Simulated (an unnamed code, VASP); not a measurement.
## One calculation of LiNbO, two programs

Contents of INCAR:

```
ALGO = Normal
EDIFF = 1E-7
EDIFFG = -0.01
ENCUT = 750
GGA = PE
GGA_COMPAT = F
IBRION = 2
ISIF = 3
ISMEAR = 0
LASPH = T
LCHARG = F
LREAL = F
LWAVE = F
NELM = 120
NELMIN = 4
NSW = 100
PREC = Accurate
SIGMA = 0.1
```

KPOINTS

```
k-points
0
Gamma
  12 12 6
```

The input POSCAR:

```
LiNbO
1.0
    3.6397910500      0.0000000000      0.0000000000
   -1.8198955200      3.1521515100      0.0000000000
    0.0000000000      0.0000000000      6.6762742500
Li Nb O
2 2 2
Direct
    0.0000000000      0.0000000000      0.5000000000
    0.0000000000      0.0000000000      0.0000000000
    0.3333333300      0.6666666700      0.7500000000
    0.6666666700      0.3333333300      0.2500000000
    0.6666666700      0.3333333300      0.7500000000
    0.3333333300      0.6666666700      0.2500000000
```

Input for the unnamed code:

```yaml
crystal:
  lattice:
    - [3.63979105, 0.0, 0.0]
    - [-1.81989552, 3.15215151, 0.0]
    - [0.0, 0.0, 6.67627425]
  atoms:
    - { symbol: Li, position: [0.0, 0.0, 0.5] }
    - { symbol: Li, position: [0.0, 0.0, 0.0] }
    - { symbol: Nb, position: [0.33333333, 0.66666667, 0.75] }
    - { symbol: Nb, position: [0.66666667, 0.33333333, 0.25] }
    - { symbol: O, position: [0.66666667, 0.33333333, 0.75] }
    - { symbol: O, position: [0.33333333, 0.66666667, 0.25] }
basis:
  ecutwfc: 420
kpoints:
  mp_grid: { grid: [12, 12, 6] }
hamiltonian:
  xc: pbe
scf:
  occupations: { method: gaussian, width: 0.1 }
output:
  forces: true
  stress: true
  eigenvalues: true
  write_density: true
  write_potential: true
  elf: true
  volumetric_format: npy
relax:
  adjacent_minimum: "off"
  f_tol: 0.01
  max_steps: 80
  cell: { stress_tol: 0.05 }
```

Change from the starting cell: species swapped into the LaCuSn type (P6_3/mmc, No. 194).

Alike in both runs: task relaxation of cell and atoms; functional PBE; k mesh 12 × 12 × 6; occupations gaussian, width 0.1 eV; no spin polarisation.

|  | VASP | unnamed code |
| --- | --- | --- |
| version | VASP 6.6.1 | unnamed code |
| potentials or method | VASP PAW PBE potentials, release 64 (Li_sv, Nb_sv, O) | scalar-relativistic, plane waves, PAW |
| plane-wave cutoff (eV) | 750 | 420 |
| valence electrons in the cell | 44 | 44 |

|  | VASP | unnamed code | unnamed code less VASP |
| --- | --- | --- | --- |
| gap on the k mesh at the Fermi level, each at its own relaxed structure (eV) | none | none | - |
| relaxed volume (Å³/atom) | 16.62 | 17.58 | +0.963 |
| relaxed length of the cell vector where the two differ most in proportion (Å) | 9.807 | 10.402 | +0.5948 |

A gap of «none» marks a metal or a gap that the smearing closes. One of these differences is far larger than is usual between the two programs; its cause wasn't traced.

Noted on VASP's run: the volume moved by over 15 %.

Cost of the runs:

|  | unnamed code | VASP |
| --- | --- | --- |
| wall time | 294 s | not given |
| run on | 1 thread | 1 core |
| processor | Intel Xeon Platinum 8259CL (Skylake/Cascade Lake) | virtual AMD Turin |
| launch command | `dft run input.yaml --threads 1 --pin off --max-ram 2560MiB --backend cpu --events-out ev --progress --plain --runs-dir out` | `mpirun -np 1 vasp_std > vasp.out` |

Each run was timed once on a shared host, so it is rough. The unnamed code's time covers its whole relaxation, of 22 steps. The unnamed code was a development build. These times show the scale of the cost.
